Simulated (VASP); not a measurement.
# CoSi2 (Fm-3m) in VASP: notebook, part 2 of 2

VASP 6.6.1. Earlier steps stand in the parts before.

## 5. Single point, PBE (12.06 Å³/atom)

This run uses another cell than the first one, of 12.06 Å³/atom.

Contents of INCAR:

```
SYSTEM = CoSi2
PREC = Accurate
ENCUT = 520
EDIFF = 1E-7
ISMEAR = 0
SIGMA = 0.1
LREAL = .FALSE.
LASPH = .TRUE.
NELM = 60
ALGO = Normal
ISIF = 2
LWAVE = .FALSE.
LCHARG = .FALSE.
GGA = PE
NBANDS = 16
```

Contents of KPOINTS:

```
Automatic mesh
0
G
  14 14 14
  0 0 0
```

Contents of POSCAR:

```
CoSi2
1.0
    0.0000000000      2.6252142992      2.6252142992
    2.6252142992      0.0000000000      2.6252142992
    2.6252142992      2.6252142992      0.0000000000
Co Si
1 2
Direct
    0.0000000000      0.0000000000      0.0000000000
    0.2500000000      0.2500000000      0.2500000000
    0.7500000000      0.7500000000      0.7500000000
```

Potentials or basis: VASP PAW PBE potentials, release 64 (Co, Si).

On the command line:

```sh
> cat potpaw_PBE.64/Co/POTCAR potpaw_PBE.64/Si/POTCAR > POTCAR
> mpirun -np 1 vasp_std > vasp.out
```

OUTCAR:

```text
SYSTEM = CoSi2
   PREC = Accurate
   ENCUT = 520
   EDIFF = 1E-7
   ISMEAR = 0
   LREAL = .FALSE.
   LASPH = .TRUE.
   NELM = 60
   ISIF = 2
   GGA = PE

 ion  position               nearest neighbor table
   1  0.000  0.000  0.000-   3 2.27   3 2.27   3 2.27   2 2.27   3 2.27   2 2.27   2 2.27   2 2.27

   2  0.250  0.250  0.250-   1 2.27   1 2.27   1 2.27   1 2.27   3 2.63   3 2.63   3 2.63   3 2.63
                             3 2.63   3 2.63
   3  0.750  0.750  0.750-   1 2.27   1 2.27   1 2.27   1 2.27   2 2.63   2 2.63   2 2.63   2 2.63
                             2 2.63   2 2.63

  LATTYP: Found a face centered cubic cell.
 ALAT       =     5.2504285984

  Lattice vectors:

 A1 = (   0.0000000000,   2.6252142992,   2.6252142992)
 A2 = (   2.6252142992,   0.0000000000,   2.6252142992)
 A3 = (   2.6252142992,   2.6252142992,   0.0000000000)

Analysis of symmetry for initial positions (statically):
=====================================================================
 Subroutine PRICEL returns:
 Original cell was already a primitive cell.

 Routine SETGRP: Setting up the symmetry group for a
 face centered cubic supercell.

 Subroutine GETGRP returns: Found 48 space group operations
 (whereof 48 operations were pure point group operations)
 out of a pool of 48 trial point group operations.

The static configuration has the point symmetry O_h .

Analysis of symmetry for dynamics (positions and initial velocities):
=====================================================================
 Subroutine PRICEL returns:
 Original cell was already a primitive cell.

 Routine SETGRP: Setting up the symmetry group for a
 face centered cubic supercell.

 Subroutine GETGRP returns: Found 48 space group operations
 (whereof 48 operations were pure point group operations)
 out of a pool of 48 trial point group operations.

The dynamic configuration has the point symmetry O_h .

[... 119 lines left out ...]
     AMIX     =   0.40;   BMIX     =  1.00
     AMIX_MAG =   1.60;   BMIX_MAG =  1.00
  volume/ion in A,a.u.               =      12.06        81.40
  Fermi-wavevector in a.u.,A,eV,Ry     =   1.272672  2.405001 22.037264  1.619693
  Thomas-Fermi vector in A             =   2.405537
   LORBIT       =      0    0 simple, 1 ext, 2 COOP (PROOUT), +10 PAW based schemes
   GGA     = PE    functional components
   LHFCALC =     F    Hartree Fock is set to
   AEXX    =    0.0000 exact exchange contribution
   IVDW    =     0    specifies the selected vdW correction
   LEPSILON=     F    determine dielectric tensor
   LRPA    =     F    only Hartree local field effects (RPA)
 non-spin polarized calculation
 Gauss-broadening in eV      SIGMA  =   0.10
  energy-cutoff  :      520.00
  volume of cell :       36.18
 maximum number of plane-waves:       990
   NGX = 13   NGY = 13   NGZ = 13

 number of electron      17.0000006 magnetization

 Free energy of the ion-electron system (eV)
  ---------------------------------------------------
  ext. energy  EPLUGINS =         0.00000000
  ---------------------------------------------------
  free energy    TOTEN  =       -19.21281928 eV

  energy without entropy =      -19.20785247  energy(sigma->0) =      -19.21033588

 E-fermi :  10.9332     XC(G=0): -12.0235

 val. band max:       10.8399138509   @ k =   0.4286   0.0714   0.0000
 cond. band min:      10.9363883272   @ k =   0.3571   0.0714   0.0000
 fundamental gap:      0.0964744763
 Fermi energy:        10.9331845654

 k-point     1 :       0.0000    0.0000    0.0000
  band No.  band energies     occupation
      1      -2.6768      2.00000
      2       6.5661      2.00000
      3       6.5661      2.00000
      4       6.5661      2.00000
      5       8.8060      2.00000
      6       8.8060      2.00000
[... 433 lines left out ...]
      3       6.7207      2.00000
      4       6.7917      2.00000
      5       7.9507      2.00000
      6       9.0049      2.00000
[... 8 lines left out ...]
     15      19.4966      0.00000
     16      19.8440      0.00000

 [... further k-points ...]

------------------------ aborting loop because EDIFF is reached ----------------------------------------

  FORCE on cell =-STRESS in cart. coord.  units (eV):
  Direction    XX          YY          ZZ          XY          YZ          ZX
  --------------------------------------------------------------------------------------
  -------------------------------------------------------------------------------------
  Total        2.8402777      2.8402777      2.8402777     -0.0000000      0.0000000     -0.0000000
  in kB      125.7613262    125.7613262    125.7613262     -0.0000000      0.0000000     -0.0000000
  external PRESSURE =     125.7613262 kB  Pullay stress =       0.0000000 kB

 VOLUME and BASIS-vectors are now :
 -----------------------------------------------------------------------------
  energy-cutoff  :      520.00
  volume of cell :       36.18
      direct lattice vectors                 reciprocal lattice vectors
     0.000000000  2.625214299  2.625214299    -0.190460642  0.190460642  0.190460642
     2.625214299  0.000000000  2.625214299     0.190460642 -0.190460642  0.190460642
     2.625214299  2.625214299  0.000000000     0.190460642  0.190460642 -0.190460642

 POSITION                                       TOTAL-FORCE (eV/Angst)
 -----------------------------------------------------------------------------------
      0.00000      0.00000      0.00000         0.000000     -0.000000      0.000000
      1.31261      1.31261      1.31261        -0.000000     -0.000000      0.000000
      3.93782      3.93782      3.93782         0.000000      0.000000     -0.000000
 -----------------------------------------------------------------------------------
    total drift:                               -0.000000     -0.000000      0.000000

  FREE ENERGIE OF THE ION-ELECTRON SYSTEM (eV)
  ---------------------------------------------------
  free  energy   TOTEN  =       -19.2128192768 eV

  energy  without entropy=      -19.2078524746  energy(sigma->0) =      -19.21033588
```

OSZICAR:

```text
N       E                     dE             d eps       ncg     rms          rms(c)
DAV:   1     0.617029744398E+02    0.61703E+02   -0.68739E+03  3344   0.104E+03
DAV:   2    -0.174018752778E+02   -0.79105E+02   -0.70498E+02  3768   0.206E+02
DAV:   3    -0.205613940736E+02   -0.31595E+01   -0.31182E+01  4280   0.452E+01
DAV:   4    -0.206143922992E+02   -0.52998E-01   -0.52976E-01  3968   0.569E+00
DAV:   5    -0.206160921760E+02   -0.16999E-02   -0.16998E-02  4360   0.104E+00    0.151E+01
DAV:   6    -0.236117514573E+02   -0.29957E+01   -0.22526E+01  3592   0.997E+01    0.162E+01
DAV:   7    -0.192570008531E+02    0.43548E+01   -0.10263E+01  4224   0.787E+01    0.369E+00
DAV:   8    -0.192412146335E+02    0.15786E-01   -0.62103E-01  3656   0.469E+00    0.180E+00
DAV:   9    -0.192126387105E+02    0.28576E-01   -0.72918E-02  4136   0.529E+00    0.479E-01
DAV:  10    -0.192130026808E+02   -0.36397E-03   -0.61785E-03  4664   0.118E+00    0.139E-01
DAV:  11    -0.192127978874E+02    0.20479E-03   -0.74387E-04  4336   0.521E-01    0.256E-02
DAV:  12    -0.192128186977E+02   -0.20810E-04   -0.60705E-05  3800   0.539E-02    0.128E-02
DAV:  13    -0.192128186549E+02    0.42761E-07   -0.41361E-06  4352   0.267E-02    0.561E-03
DAV:  14    -0.192128190957E+02   -0.44074E-06   -0.42729E-07  4112   0.705E-03    0.258E-03
DAV:  15    -0.192128192519E+02   -0.15617E-06   -0.65373E-08  2320   0.517E-03    0.710E-04
DAV:  16    -0.192128192768E+02   -0.24895E-07   -0.21687E-08  2056   0.137E-03
   1 F= -.19212819E+02 E0= -.19210336E+02  d E =-.496680E-02
```

Run time: 34 s. Hardware: 1 thread of Intel Xeon Platinum 8559C (Emerald Rapids), shared host; peak memory 0.19 GiB.

Results:

```
Free energy            : -19.2128 eV
Pressure               : 12.6 GPa
Band gap on the k mesh : zero (an odd number of electrons rules out a gap without spin polarisation)
```

Levels at points of the mesh, in eV from the Fermi level:
| k point | band 7 | band 8 | band 9 | band 10 | band 11 | band 12 |
| --- | --- | --- | --- | --- | --- | --- |
| (0.00, 0.00, 0.00) | 1.35 | 3.45 | 3.45 | 3.45 | 3.64 | 3.64 |
| (0.50, 0.00, 0.00) | -1.81 | -0.52 | -0.52 | 2.88 | 3.58 | 3.58 |
| (0.50, 0.50, 0.00) | -2.14 | -2.10 | -1.49 | 1.81 | 2.94 | 8.60 |

Caveat: the cell stands under pressure; the run has no spin polarisation. Spin polarisation is off, so any magnetic state and its effect on volume and gap are missing.

## 6. Overview

| task | cell | cutoff (eV) | gap on the mesh (eV) | pressure (GPa) |
| --- | --- | --- | --- | --- |
| relaxation of cell and atoms | relaxed from a = 3.787 Å, angles 60.0°, 3 atoms | 600 | none | 0.0 |
| single point | a = 3.632 Å, angles 60.0°, 3 atoms | 520 | none | 30.3 |
| single point | a = 3.673 Å, angles 60.0°, 3 atoms | 520 | none | 20.7 |
| single point | a = 3.713 Å, angles 60.0°, 3 atoms | 520 | none | 12.6 |

Alike in all rows: level PBE; potentials or basis VASP PAW PBE potentials, release 64 (Co, Si); no spin polarisation; k mesh 14 × 14 × 14; smearing gaussian 0.1 eV.

Caveats: the run has no spin polarisation; the cell stands under pressure (at least some runs).

Total energies depend on the potentials used, so only differences within one code and one set of settings carry meaning.
